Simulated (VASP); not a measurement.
The system is BeZn3Te4.

```
Be Zn Te
1.0
     6.10076   -0.06307    0.05015
    -0.06307    6.03993   -0.05489
     0.05015   -0.05489    6.05038
Be Zn Te
1 3 4
Direct
  0.00377 0.98559 0.99973
  0.99863 0.49531 0.49809
  0.48186 0.01252 0.51242
  0.48507 0.50715 0.00606
  0.22180 0.22331 0.25356
  0.76714 0.76768 0.24226
  0.76875 0.23603 0.75208
  0.27298 0.77241 0.73579
```

```yaml
Program: VASP 6.6.1
Task: relaxation of cell and atoms
Functional: PBE
Potentials_or_basis: VASP PAW PBE potentials, release 64 (Be, Zn, Te)
Cutoff: 600 eV
k_mesh: 2 × 2 × 2
Occupations: gaussian, width 0.1 eV
Spin: no spin polarisation
```

At the start: pressure 1.1 GPa; volume 27.86 Å³/atom.

Question: How do energy, volume and symmetry change on relaxing?

Answer: Over 14 steps the energy falls by 83.4 meV/atom and the volume is 27.89 Å³/atom (+0.1 %); space group P1 (No. 1, to 0.1 Å) before, P-43m (No. 215, to 0.1 Å).

The path:
```tsv
step	energy change (eV)	largest force (eV/Å)	pressure (GPa)	volume (Å³)
1	0.0000	3.3055	1.14	222.89
2	-0.4947	0.7306	-0.99	229.26
3	-0.4954	0.7107	-1.04	229.59
4	-0.6069	0.3979	-0.16	224.23
5	-0.6306	0.2524	0.59	220.54
6	-0.6461	0.1612	-0.03	223.37
7	-0.6466	0.1419	-0.16	224.04
8	-0.6525	0.1170	-0.09	223.70
9	-0.6558	0.1057	0.02	223.19
10	-0.6600	0.0871	0.03	223.17
11	-0.6625	0.1154	0.05	223.13
12	-0.6656	0.0655	-0.02	223.45
13	-0.6667	0.0452	-0.09	223.80
14	-0.6674	0.0195	0.04	223.15
```

Final structure:
```yaml
crystal:
  lattice:
    - [6.06698, 0.00041, -0.00386]
    - [0.00010, 6.06534, 0.00128]
    - [-0.00512, 0.00085, 6.06413]
  atoms:
    - { symbol: Be, position: [0.00026, 0.99988, 0.00010] }
    - { symbol: Zn, position: [0.00008, 0.49995, 0.50021] }
    - { symbol: Zn, position: [0.50094, 0.00011, 0.49989] }
    - { symbol: Zn, position: [0.49905, 0.49956, 0.99992] }
    - { symbol: Te, position: [0.23752, 0.23777, 0.23857] }
    - { symbol: Te, position: [0.76203, 0.76207, 0.23751] }
    - { symbol: Te, position: [0.76213, 0.23840, 0.76197] }
    - { symbol: Te, position: [0.23800, 0.76226, 0.76185] }
```

Caveat: the k points lie up to 0.52 Å⁻¹ apart in the final cell.

Run time: the PBE cell relaxation behind this (8 atoms in its input) took 12 min of wall time on one MPI rank of AMD EPYC 7R13 (Zen 3). Command: `mpirun -np 1 vasp_std > vasp.out`. The host was shared, so the time is rough.
